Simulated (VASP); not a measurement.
# AlCo (Pm-3m) in VASP: single point with r2SCAN

Aim: the single point of AlCo with r2SCAN.

All numbers are computed with VASP 6.6.1; they aren't measurements. Logs are shortened: lines on timing, memory, paths and dates and some standing lists are left out, and cuts for length are marked.

## 1. The cell of the first run

It takes space group Pm-3m (No. 221, cubic). The conventional cell has a = 2.822 Å, b = 2.822 Å, c = 2.822 Å, α = 90.00°, β = 90.00°, γ = 90.00°. Al (site symmetry m-3m) has 8 Co at 2.44 Å and 6 Al at 2.82 Å within 3.2 Å. Co (site symmetry m-3m) has 8 Al at 2.44 Å and 6 Co at 2.82 Å within 3.2 Å.

## 2. Single point, r2SCAN

The input, POSCAR:

```
AlCo
1.0
    2.8224064937      0.0000000000      0.0000000000
    0.0000000000      2.8224064937      0.0000000000
    0.0000000000      0.0000000000      2.8224064937
Al Co
1 1
Direct
    0.0000000000      0.0000000000      0.0000000000
    0.5000000000      0.5000000000      0.5000000000
```

The input, INCAR.step1:

```
SYSTEM = AlCo
ALGO = Normal ; EDIFF = 1E-5
ENCUT = 660 ; GGA = PE
GGA_COMPAT = .FALSE. ; ISMEAR = 0
LASPH = .TRUE. ; LCHARG = .FALSE.
LREAL = .FALSE. ; LWAVE = .TRUE.
NBANDS = 13 ; NELM = 120
PREC = Accurate ; SIGMA = 0.1
```

The input, INCAR.step2:

```
SYSTEM = AlCo
ALGO = Normal ; EDIFF = 1E-6
ENCUT = 660 ; GGA_COMPAT = .FALSE.
ISIF = 2 ; ISMEAR = 0
ISTART = 1 ; LASPH = .TRUE.
LCHARG = .TRUE. ; LELF = .TRUE.
LMIXTAU = .TRUE. ; LREAL = .FALSE.
LVHAR = .TRUE. ; LWAVE = .FALSE.
METAGGA = R2SCAN ; NBANDS = 13
NELM = 120 ; PREC = Accurate
SIGMA = 0.1
```

The input, KPOINTS:

```
k-points
0
G
  14 14 14
  0 0 0
```

Potentials or basis: VASP PAW PBE potentials, release 64 (Al, Co).

Run with:

```console
> cat potpaw_PBE.64/Al/POTCAR potpaw_PBE.64/Co/POTCAR > POTCAR
> cp INCAR.step1 INCAR
> mpirun -np 1 vasp_std > vasp.out
> cp INCAR.step2 INCAR
> mpirun -np 1 vasp_std > vasp.out
```

OUTCAR:

```text
SYSTEM = AlCo
   EDIFF = 1E-6
   ENCUT = 660
   ISIF = 2
   ISMEAR = 0
   ISTART = 1
   LASPH = .TRUE.
   LREAL = .FALSE.
   METAGGA = R2SCAN
   NELM = 120
   PREC = Accurate

 ion  position               nearest neighbor table
   1  0.000  0.000  0.000-   2 2.44   2 2.44   2 2.44   2 2.44   2 2.44   2 2.44   2 2.44   2 2.44

   2  0.500  0.500  0.500-   1 2.44   1 2.44   1 2.44   1 2.44   1 2.44   1 2.44   1 2.44   1 2.44

  LATTYP: Found a simple cubic cell.
 ALAT       =     2.8224064937

  Lattice vectors:

 A1 = (   2.8224064937,   0.0000000000,   0.0000000000)
 A2 = (   0.0000000000,   2.8224064937,   0.0000000000)
 A3 = (   0.0000000000,   0.0000000000,   2.8224064937)

Analysis of symmetry for initial positions (statically):
=====================================================================
 Subroutine PRICEL returns:
 Original cell was already a primitive cell.

 Routine SETGRP: Setting up the symmetry group for a
 simple cubic supercell.

 Subroutine GETGRP returns: Found 48 space group operations
 (whereof 48 operations were pure point group operations)
 out of a pool of 48 trial point group operations.

The static configuration has the point symmetry O_h .

Analysis of symmetry for dynamics (positions and initial velocities):
=====================================================================
 Subroutine PRICEL returns:
 Original cell was already a primitive cell.

 Routine SETGRP: Setting up the symmetry group for a
 simple cubic supercell.

 Subroutine GETGRP returns: Found 48 space group operations
 (whereof 48 operations were pure point group operations)
 out of a pool of 48 trial point group operations.

The dynamic configuration has the point symmetry O_h .

 Subroutine INISYM returns: Found 48 space group operations
 (whereof 48 operations are pure point group operations),
 and found     1 'primitive' translations

----------------------------------------------------------------------------------------

                                     Primitive cell

  volume of cell :      22.4832

  direct lattice vectors                    reciprocal lattice vectors
     2.822406494  0.000000000  0.000000000     0.354307575  0.000000000  0.000000000
     0.000000000  2.822406494  0.000000000     0.000000000  0.354307575  0.000000000
     0.000000000  0.000000000  2.822406494     0.000000000  0.000000000  0.354307575

  length of vectors
     2.822406494  2.822406494  2.822406494     0.354307575  0.354307575  0.354307575

  position of ions in fractional coordinates (direct lattice)
     0.000000000  0.000000000  0.000000000
     0.500000000  0.500000000  0.500000000

  ion indices of the primitive-cell ions
   primitive index   ion index
                 1           1
                 2           2

----------------------------------------------------------------------------------------

 KPOINTS: k-points

Automatic generation of k-mesh.
 Grid dimensions read from file:
 generate k-points for:   14   14   14

 Generating k-lattice:

  Cartesian coordinates                     Fractional coordinates (reciprocal lattice)
     0.025307684  0.000000000  0.000000000     0.071428571  0.000000000  0.000000000
     0.000000000  0.025307684  0.000000000     0.000000000  0.071428571  0.000000000
     0.000000000  0.000000000  0.025307684     0.000000000  0.000000000  0.071428571

  Length of vectors
     0.025307684  0.025307684  0.025307684

  Shift w.r.t. Gamma in fractional coordinates (k-lattice)
     0.000000000  0.000000000  0.000000000

 Subroutine IBZKPT returns following result:
 ===========================================

 Found    120 irreducible k-points:

 Following reciprocal coordinates:
            Coordinates               Weight
  0.000000  0.000000  0.000000      1.000000
  0.071429  0.000000  0.000000      6.000000
  0.142857  0.000000  0.000000      6.000000
  0.214286  0.000000  0.000000      6.000000
  0.285714  0.000000  0.000000      6.000000
  0.357143  0.000000  0.000000      6.000000
[... 16 lines left out ...]
  0.285714  0.214286  0.000000     24.000000
  0.357143  0.214286  0.000000     24.000000
 [... further k-points ...]
   k-points           NKPTS =    120   k-points in BZ     NKDIM =    120   number of bands    NBANDS=     13
   number of dos      NEDOS =    301   number of ions     NIONS =      2
   total plane-waves  NPLWV =  13824
   dimension x,y,z NGX =    24 NGY =   24 NGZ =   24
   dimension x,y,z NGXF=    48 NGYF=   48 NGZF=   48
   ions per type =               1   1
   NGX,Y,Z   is equivalent  to a cutoff of  14.14, 14.14, 14.14 a.u.
   NGXF,Y,Z  is equivalent  to a cutoff of  28.27, 28.27, 28.27 a.u.
 SYSTEM =  AlCo
   PREC   = accura    normal or accurate (medium, high low for compatibility)
   ISTART =      1    job   : 0-new  1-cont  2-samecut
   ICHARG =      0    charge: 1-file 2-atom 10-const
   ISPIN  =      1    spin polarized calculation?
   LNONCOLLINEAR =      F non collinear calculations
   LSORBIT =      F    spin-orbit coupling
   LASPH  =      T    aspherical Exc in radial PAW
   ENCUT  =  660.0 eV  48.51 Ry    6.96 a.u.   5.91  5.91  5.91*2*pi/ulx,y,z
   NELM   =    120;   NELMIN=  2; NELMDL=  0     # of ELM steps
   EDIFF  = 0.1E-05   stopping-criterion for ELM
   LREAL  =      F    real-space projection
   EDIFFG = 0.1E-04   stopping-criterion for IOM
   NSW    =      0    number of steps for IOM
   IBRION =     -1    ionic relax: 0-MD 1-quasi-New 2-CG
   NFREE  =      0    steps in history (QN), initial steepest desc. (CG)
   ISIF   =      2    stress and relaxation
   ISYM   =      2    0-nonsym 1-usesym 2-fastsym
   POTIM  = 0.5000    time-step for ionic-motion
   TEBEG  =    0.0;   TEEND  =   0.0 temperature during run
   PSTRESS=    0.0 pullay stress
   NELECT =      12.0000    total number of electrons
   NUPDOWN=      -1.0000    fix difference up-down
   EMIN   =  10.00;   EMAX   =-10.00  energy-range for DOS
   EFERMI =   0.00;   METHOD = LEGACY
   ISMEAR =     0;   SIGMA  =   0.10  broadening in eV -4-tet -1-fermi 0-gaus
   EFERMI_NEDOS =   21; number of points for ismear=-14 and -15
   IALGO  =     38    algorithm
   IMIX   =      4    mixing-type and parameters
     AMIX     =   0.40;   BMIX     =  1.00
     AMIX_MAG =   1.60;   BMIX_MAG =  1.00
  volume/ion in A,a.u.               =      11.24        75.86
  Fermi-wavevector in a.u.,A,eV,Ry     =   1.327952  2.509465 23.993280  1.763456
  Thomas-Fermi vector in A             =   2.457226
   LORBIT       =      0    0 simple, 1 ext, 2 COOP (PROOUT), +10 PAW based schemes
   METAGGA = R2SCAN    functional components
   LHFCALC =     F    Hartree Fock is set to
   AEXX    =    0.0000 exact exchange contribution
   IVDW    =     0    specifies the selected vdW correction
   LEPSILON=     F    determine dielectric tensor
   LRPA    =     F    only Hartree local field effects (RPA)
 non-spin polarized calculation
 Gauss-broadening in eV      SIGMA  =   0.10
  energy-cutoff  :      660.00
  volume of cell :       22.48
 maximum number of plane-waves:       912
 NGX is ok and might be reduce to    24

 number of electron      11.9999996 magnetization

 Free energy of the ion-electron system (eV)
  ---------------------------------------------------
  ext. energy  EPLUGINS =         0.00000000
  ---------------------------------------------------
  free energy    TOTEN  =       -21.08156875 eV

  energy without entropy =      -21.07839665  energy(sigma->0) =      -21.07998270

 E-fermi :  10.9201     XC(G=0): -13.4113

 val. band max:       10.9183693780   @ k =   0.4286   0.4286   0.0714
 cond. band min:      10.9366570031   @ k =   0.5000   0.3571   0.0000
 fundamental gap:      0.0182876251
 Fermi energy:        10.9201491003

 k-point     1 :       0.0000    0.0000    0.0000
  band No.  band energies     occupation
      1      -1.0272      2.00000
      2       7.6991      2.00000
      3       7.6991      2.00000
      4       9.7824      2.00000
      5       9.7824      2.00000
      6       9.7824      2.00000
      7      17.3701      0.00000
      8      17.3701      0.00000
      9      17.3701      0.00000
     10      20.0139      0.00000
     11      20.0139      0.00000
     12      27.9385      0.00000
     13      33.9511      0.00000

 k-point     2 :       0.0714    0.0000    0.0000
  band No.  band energies     occupation
      1      -0.9232      2.00000
      2       7.6859      2.00000
      3       7.7297      2.00000
      4       9.7278      2.00000
      5       9.7278      2.00000
      6       9.7881      2.00000
      7      16.3384      0.00000
      8      17.5126      0.00000
      9      17.5126      0.00000
     10      20.0006      0.00000
     11      20.9933      0.00000
     12      28.2533      0.00000
     13      32.7977      0.00000

 k-point     3 :       0.1429    0.0000    0.0000
  band No.  band energies     occupation
      1      -0.6131      2.00000
      2       7.6159      2.00000
      3       7.8170      2.00000
      4       9.5814      2.00000
      5       9.5814      2.00000
      6       9.8043      2.00000
      7      14.6891      0.00000
      8      17.9237      0.00000
      9      17.9237      0.00000
     10      19.9614      0.00000
     11      22.4694      0.00000
     12      29.2317      0.00000
     13      30.9826      0.00000

 k-point     4 :       0.2143    0.0000    0.0000
  band No.  band energies     occupation
      1      -0.1024      2.00000
      2       7.3924      2.00000
      3       7.9468      2.00000
      4       9.3842      2.00000
      5       9.3842      2.00000
      6       9.8278      2.00000
      7      13.1932      0.00000
      8      18.5644      0.00000
      9      18.5644      0.00000
     10      19.8988      0.00000
     11      23.7308      0.00000
     12      29.1642      0.00000
     13      29.1642      0.00000

 k-point     5 :       0.2857    0.0000    0.0000
  band No.  band energies     occupation
      1       0.5989      2.00000
      2       6.8689      2.00000
      3       8.0967      2.00000
      4       9.1818      2.00000
      5       9.1818      2.00000
      6       9.8540      2.00000
      7      12.0975      0.00000
      8      19.3909      0.00000
      9      19.3909      0.00000
     10      19.8197      0.00000
     11      24.7721      0.00000
     12      27.4392      0.00000
     13      27.4392      0.00000
[... 257 lines left out ...]
 k-point    22 :       0.2143    0.2143    0.0000
  band No.  band energies     occupation
      1       0.7907      2.00000
      2       7.7127      2.00000
      3       7.7173      2.00000
      4       8.9860      2.00000
      5       9.3938      2.00000
      6       9.5054      2.00000
      7      13.2768      0.00000
      8      14.8629      0.00000
      9      19.7106      0.00000
     10      21.3517      0.00000
     11      24.9197      0.00000
     12      27.0663      0.00000
     13      29.7304      0.00000

 k-point    23 :       0.2857    0.2143    0.0000
  band No.  band energies     occupation
      1       1.4638      2.00000
      2       7.2429      2.00000
      3       7.9230      2.00000
      4       8.8873      2.00000
      5       9.2422      2.00000
      6       9.4983      2.00000
      7      12.4102      0.00000
      8      15.0532      0.00000
      9      20.5101      0.00000
     10      20.8135      0.00000
     11      24.1418      0.00000
     12      28.0632      0.00000
     13      28.4201      0.00000

 k-point    24 :       0.3571    0.2143    0.0000
  band No.  band energies     occupation
      1       2.2987      2.00000
      2       6.4637      2.00000
      3       8.1435      2.00000
      4       8.8175      2.00000
      5       9.0840      2.00000
      6       9.5241      2.00000
      7      11.6487      0.00000
      8      15.6833      0.00000
      9      19.7874      0.00000
     10      21.4600      0.00000
     11      23.9947      0.00000
     12      26.5079      0.00000
     13      28.8716      0.00000

 [... further k-points ...]

------------------------ aborting loop because EDIFF is reached ----------------------------------------

  FORCE on cell =-STRESS in cart. coord.  units (eV):
  Direction    XX          YY          ZZ          XY          YZ          ZX
  --------------------------------------------------------------------------------------
  -------------------------------------------------------------------------------------
  Total       -0.0148562     -0.0148562     -0.0148562      0.0000000     -0.0000000      0.0000000
  in kB       -1.0586650     -1.0586650     -1.0586650      0.0000000     -0.0000000      0.0000000
  external PRESSURE =      -1.0586650 kB  Pullay stress =       0.0000000 kB

 VOLUME and BASIS-vectors are now :
 -----------------------------------------------------------------------------
  energy-cutoff  :      660.00
  volume of cell :       22.48
      direct lattice vectors                 reciprocal lattice vectors
     2.822406494  0.000000000  0.000000000     0.354307575  0.000000000  0.000000000
     0.000000000  2.822406494  0.000000000     0.000000000  0.354307575  0.000000000
     0.000000000  0.000000000  2.822406494     0.000000000  0.000000000  0.354307575

 POSITION                                       TOTAL-FORCE (eV/Angst)
 -----------------------------------------------------------------------------------
      0.00000      0.00000      0.00000         0.000000      0.000000      0.000000
      1.41120      1.41120      1.41120         0.000000      0.000000      0.000000
 -----------------------------------------------------------------------------------
    total drift:                                0.000000     -0.000000     -0.000000

  FREE ENERGIE OF THE ION-ELECTRON SYSTEM (eV)
  ---------------------------------------------------
  free  energy   TOTEN  =       -21.0815687516 eV

  energy  without entropy=      -21.0783966464  energy(sigma->0) =      -21.07998270
```

It took 99 s on 1 thread of Intel Xeon 8481C, shared host; peak memory 0.19 GiB.

What came out:

| Quantity | Value |
| --- | --- |
| Free energy | -21.0816 eV |
| Pressure | -0.1 GPa |
| Band gap on the k mesh | zero (bands 6 and 7 overlap by 2.54 eV) |

Caveat: the PAW data sets were made with another functional, which shifts forces and pressure a little; the run has no spin polarisation. Spin polarisation is off, so any magnetic state and its effect on volume and gap are missing.
